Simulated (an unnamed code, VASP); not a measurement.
**FePt in VASP and in the unnamed code**

```
Pt Fe
1.0
     2.72350    0.00000    0.00000
     0.00000    2.72350    0.00000
     0.00000    0.00000    3.72000
Pt Fe
1 1
Direct
  0.50000 0.50000 0.50000
  0.00000 0.00000 0.00000
```

Alike in both runs: task single point; functional PBE; k mesh 8 × 8 × 6; occupations fermi-dirac, width 0.05 eV; collinear spin; fixed moment 1.5 μB.

|  | VASP | unnamed code |
| --- | --- | --- |
| version | VASP 6.6.1 | unnamed code |
| potentials or method | VASP PAW PBE potentials, release 64 (Pt_sv_GW, Fe_sv) | unnamed-code PAW |
| plane-wave cutoff (eV) | 690 | 420 |
| valence electrons in the cell | 34 | 34 |

|  | VASP | unnamed code | unnamed code less VASP |
| --- | --- | --- | --- |
| pressure (GPa) | -9.0 | -8.1 | +0.84 |
| traceless stress, the component that is largest in VASP (GPa) | 3.53 | 3.56 | +0.032 |
| net moment per atom (μB) | 0.75 | 0.75 | 0.000 |
| size of the moment on the site where the two differ most (μB) | 1.50 | 1.55 | +0.054 |

Site moments also hang on the region over which each program counts them. With one functional, cell and mesh, what is left measures potentials, basis and numerics.

Spin-orbit coupling is off throughout.

How long it took:

- unnamed code: 2.8 s of wall time on 2 threads of an Arm Neoverse V2, started by `dft run input.yaml --threads 2 --pin off --max-ram 5632MiB --backend cpu --events-out ev --progress --plain --runs-dir out`.

Each run was timed once on a host shared with other jobs, which can slow it. A run may also have computed things that aren't shown. The unnamed code was a development build.
